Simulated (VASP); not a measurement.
# Sr: single point with PBEsol

The system is Sr.

```
Sr
1.0
    -1.87078    1.87078    1.87078
     1.87078   -1.87078    1.87078
     1.87078    1.87078   -1.87078
Sr
1
Cartesian
  0.0000 0.0000 0.0000
```

This isn't the form of Sr at room conditions, which is fcc.

```
Program             : VASP 6.6.1
Task                : single point
Functional          : PBEsol
Potentials or basis : VASP PAW PBE potentials, release 64 (Sr_sv)
Cutoff              : 520 eV
k mesh              : 15 × 15 × 15
Occupations         : fermi-dirac, width 0.05 eV
Spin                : no spin polarisation
```

The pressure is 23.3 GPa. The band gap on the k mesh is zero (bands 5 and 6 overlap by 2.49 eV).

Levels at points of the mesh, in eV from the Fermi level:
```csv
k point,band 3,band 4,band 5,band 6,band 7,band 8
"(0.00, 0.00, 0.00)",-16.59,-16.59,-3.96,3.34,3.34,3.34
```

Run time: 20 s on 1 thread of Intel Xeon 8481C, with other jobs on the host, peak memory 0.16 GiB.

Caveat: the cell stands under pressure; the PAW data sets were made with another functional, which shifts forces and pressure a little.
